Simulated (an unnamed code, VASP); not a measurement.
Given: the input of a run of VASP 6.6.1 on TiPt3.

Contents of INCAR:

```
SYSTEM = TiPt3
PREC = Accurate
ENCUT = 520
EDIFF = 1E-6
ISMEAR = -1
SIGMA = 0.05
LREAL = .False.
LASPH = .True.
NELM = 60
ALGO = Normal
ISIF = 2
LWAVE = .False.
LCHARG = .False.
GGA = PE
NBANDS = 29
```

The input KPOINTS:

```
Automatic mesh
0
Gamma
  7 7 7
  0 0 0
```

File POSCAR:

```
TiPt3
1.0
    3.9734311690      0.0000000000      0.0000000000
    0.0000000000      3.9734311690      0.0000000000
    0.0000000000      0.0000000000      3.9734311690
Pt Ti
3 1
Direct
    0.5000000000      0.5000000000      0.0000000000
    0.5000000000      0.0000000000      0.5000000000
    0.0000000000      0.5000000000      0.5000000000
    0.0000000000      0.0000000000      0.0000000000
```

Potentials or basis: VASP PAW PBE potentials, release 64 (Pt, Ti_sv).

Command:

```console
$ cat potpaw_PBE.64/Pt/POTCAR potpaw_PBE.64/Ti_sv/POTCAR > POTCAR
$ mpirun -np 1 vasp_std > vasp.out
```

Q: Set up the same calculation for the unnamed code. Potentials there: unnamed-code PAW.

A: As run (the cutoff follows the program's own potentials):

Contents of input.yaml:

```yaml
crystal:
  lattice:
    - [3.973431169, 0.0, 0.0]
    - [0.0, 3.973431169, 0.0]
    - [0.0, 0.0, 3.973431169]
  atoms:
    - { symbol: Pt, position: [0.5, 0.5, 0.0] }
    - { symbol: Pt, position: [0.5, 0.0, 0.5] }
    - { symbol: Pt, position: [0.0, 0.5, 0.5] }
    - { symbol: Ti, position: [0.0, 0.0, 0.0] }
hamiltonian:
  xc: pbe
  pseudopotentials: { kind: paw }
kpoints:
  mp_grid: { grid: [7, 7, 7] }
scf:
  occupations: { method: fermi_dirac, width: 0.05 }
output:
  forces: true
  stress: true
  eigenvalues: true
```

Potentials or basis: unnamed-code PAW.

Run with:

```bash
$ dft run input.yaml --threads 2 --pin off --max-ram 5120MiB --backend cpu --events-out ev --progress --plain --runs-dir out
```

Both were run:

|  | VASP | unnamed code | unnamed code less VASP |
| --- | --- | --- | --- |
| gap on the k mesh at the Fermi level (eV) | none | none | - |
| pressure (GPa) | -4.7 | -4.3 | +0.40 |

A gap of «none» marks a metal or a gap that the smearing closes. The functional is the same, so the differences come from potentials, cutoffs and numerics. VASP's potentials hold 42 valence electrons a cell and the unnamed code's 66, so a difference there can come from the potentials and not from the codes.

Spin-orbit coupling is off throughout.

Time and hardware:

- unnamed code: 0.95 s of wall time on 2 threads of an AMD EPYC 7B13 (Zen 3), started by `dft run input.yaml --threads 2 --pin off --max-ram 5120MiB --backend cpu --events-out ev --progress --plain --runs-dir out`.

Each time is that of a single run on a host shared with other jobs, which can slow it. A run may also have computed things that aren't shown. The unnamed code was a development build.
